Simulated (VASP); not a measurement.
MgCd3S4, 8 atoms in the cell. The structure is cubic, space group P-43m (No. 215). Conventional cell: a = 5.867 Å, b = 5.867 Å, c = 5.867 Å, α = 90.00°, β = 90.00°, γ = 90.00°. Mg (site symmetry -43m) has 4 S at 2.47 Å within 3.3 Å. Within 3.4 Å of Cd (site symmetry -42m) lie 4 S at 2.56 Å. Within 3.3 Å of S (site symmetry 3m) lie 1 Mg at 2.47 Å and 3 Cd at 2.56 Å. 

| Property | Result |
| --- | --- |
| Program | VASP 6.6.1 |
| Task | single point |
| Functional | PBE |
| Potentials or basis | VASP PAW PBE potentials, release 64 (Mg, Cd, S) |
| Cutoff | 520 eV |
| k mesh | 6 × 6 × 6 |
| Occupations | gaussian, width 0.02 eV |
| Spin | no spin polarisation |
| Dipole correction | no |
| k mesh for the DOS | 9 × 9 × 9 |
| Occupations for the DOS | tetrahedron |
| Further INCAR settings | ALGO = Normal; EDIFF = 1e-06 |

Potentials or basis: VASP PAW PBE potentials, release 64 (Mg, Cd, S).

Launch:

```sh
$ cat potpaw_PBE.64/Mg/POTCAR potpaw_PBE.64/Cd/POTCAR potpaw_PBE.64/S/POTCAR > POTCAR
$ cp INCAR.step1 INCAR
$ cp KPOINTS.step1 KPOINTS
$ mpirun -np 1 vasp_std > vasp.out
$ cp INCAR.step2 INCAR
$ cp KPOINTS.step2 KPOINTS
$ mpirun -np 1 vasp_std > vasp.out
```

Hardware: 1 thread of Oxide Virtual Turin-like Processor, on a shared host.

Question: Estimate the wall time of this run.

Answer: Run time: 7.1 min on 1 thread of Oxide Virtual Turin-like Processor, with other jobs on the host, peak memory 0.41 GiB. Counts: k points 35.
